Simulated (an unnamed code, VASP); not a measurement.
## Sc2Al: VASP beside the unnamed code

```
Sc Al
1.0
     4.88803    0.00000    0.00000
    -2.44401    4.23316    0.00000
     0.00000    0.00000    6.16332
Sc Al
4 2
Cartesian
  0.0000 0.0000 0.0000
  0.0000 0.0000 3.0817
  0.0000 2.8221 4.6225
  2.4440 1.4111 1.5408
  0.0000 2.8221 1.5408
  2.4440 1.4111 4.6225
```

Alike in both runs: task single point; functional r2SCAN; k mesh 12 × 12 × 6; occupations gaussian, width 0.1 eV; no spin polarisation.

|  | VASP | unnamed code |
| --- | --- | --- |
| version | VASP 6.6.1 | unnamed code |
| potentials or method | VASP PAW PBE potentials, release 64 (Sc_sv, Al) | scalar-relativistic, plane waves, PAW |
| plane-wave cutoff (eV) | 520 | 500 |
| valence electrons in the cell | 50 | 50 |

The unnamed code gave:

- gap on the k mesh at the Fermi level (eV): none
- pressure (GPa): 0.0

Q: What did VASP give for the same quantities?

A: gap on the k mesh at the Fermi level (eV): none; pressure (GPa): 0.2.

VASP's potentials were made for PBE, not for r2SCAN. A gap of «none» marks a metal or a gap that the smearing closes.

How long it took:

- unnamed code: 166 s of wall time on 1 thread of an Intel Xeon Platinum 8375C (Ice Lake), started by `dft run input.yaml --threads 1 --pin off --max-ram 2560MiB --backend cpu --events-out ev --progress --plain --runs-dir out`.

Each run was timed once on a host shared with other jobs, which can slow it. A run may also have computed things that aren't shown. The unnamed code was a development build.
